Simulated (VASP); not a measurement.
A run of VASP 6.6.1 is set up as follows.

The input INCAR:

```
SYSTEM = Ga2AsP
PREC = Accurate ; ENCUT = 500
EDIFF = 1E-6 ; ISMEAR = 0
SIGMA = 0.01 ; LREAL = .False.
LASPH = .True. ; NELM = 120
ALGO = Normal ; ISIF = 2
LWAVE = .False. ; LCHARG = .False.
GGA = PE ; NBANDS = 26
GGA_COMPAT = .False.
```

KPOINTS

```
Automatic mesh
0
Gamma
  4 4 2
  0 0 0
```

Contents of POSCAR:

```
Ga2AsP
1.0
    3.9313280010      0.0000000000      0.0000000000
    0.0000000000      3.9313280010      0.0000000000
    0.0000000000      0.0000000000      5.5531814462
P Ga As
1 2 1
Direct
    0.0000000000      0.0000000000      0.0000000000
    0.0000000000      0.5000000000      0.7585251816
    0.5000000000      0.0000000000      0.2414748184
    0.5000000000      0.5000000000      0.5000000000
```

Potentials or basis: VASP PAW PBE potentials, release 64 (P, Ga_d, As).

Command:

```console
$ cat potpaw_PBE.64/P/POTCAR potpaw_PBE.64/Ga_d/POTCAR potpaw_PBE.64/As/POTCAR > POTCAR
$ mpirun -np 1 vasp_std > vasp.out
```

Task: Estimate the pressure.

Result: 2.8 GPa.

Task: What does it give for the largest force?

Result: 0.067 eV/Å.

Task: Predict the band gap on the k mesh.

Result: 1.08 eV.

Stress tensor (GPa, compression positive):
```
3.12 0.00 0.00
0.00 3.12 0.00
0.00 0.00 2.10
```

Caveat: the k points lie up to 0.57 Å⁻¹ apart. A k mesh can miss the band edges.

Run time: the PBE single point behind this (4 atoms in its input) took 33 s of wall time on one MPI rank of Intel Xeon 8481C. The host was shared, so the time is rough.
